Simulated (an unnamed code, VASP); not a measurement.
One calculation of Hf4ScN, two programs

```
Hf Sc N
1.0
     3.98912    0.00000    0.00000
     0.00000    3.98912    0.00000
     0.00000    0.00000    7.56710
Hf Sc N
4 1 1
Direct
  0.00000 0.50000 0.20121
  0.50000 0.00000 0.79879
  0.00000 0.50000 0.79879
  0.50000 0.00000 0.20121
  0.50000 0.50000 0.50000
  0.00000 0.00000 0.50000
```

Alike in both runs: functional PBE; k mesh 4 × 4 × 4; occupations gaussian, width 0.1 eV; no spin polarisation.

The unnamed code relaxed the structure, and its values are those at the end. VASP's run is a single point on that final structure, the one shown.

|  | VASP | unnamed code |
| --- | --- | --- |
| version | VASP 6.6.1 | unnamed code |
| potentials or method | VASP PAW PBE potentials, release 64 (Hf_pv, Sc_sv, N) | scalar-relativistic, plane waves, PAW |
| plane-wave cutoff (eV) | 600 | 420 |
| valence electrons in the cell | 56 | 120 |

The unnamed code gave:

| Property | Result |
| --- | --- |
| gap on the k mesh at the Fermi level (eV) | none |
| pressure (GPa) | 0.0 |

Q: What did VASP give for the same quantities?

A: gap on the k mesh at the Fermi level (eV): none; pressure (GPa): -0.4.

A gap of «none» marks a metal or a gap that the smearing closes. VASP's potentials hold 56 valence electrons a cell and the unnamed code's 120, so a difference there can come from the potentials and not from the codes.

The k mesh is coarse, so the values compare programs but aren't converged. Neither program's run includes spin-orbit coupling.

Time and hardware:

|  | unnamed code | VASP |
| --- | --- | --- |
| wall time | 7.2 min | not given |
| run on | 1 thread | 1 core |
| processor | Intel Xeon at 2.5 GHz (Skylake/Cascade Lake) | Intel Xeon 8259CL |
| launch command | `dft run input.yaml --threads 1 --pin off --max-ram 2560MiB --backend cpu --events-out ev --progress --plain --runs-dir out` | `mpirun -np 1 vasp_std > vasp.out` |

Each run was timed once on a host shared with other jobs, which can slow it. The unnamed code's time covers its whole relaxation, of 18 steps. The unnamed code was a development build.
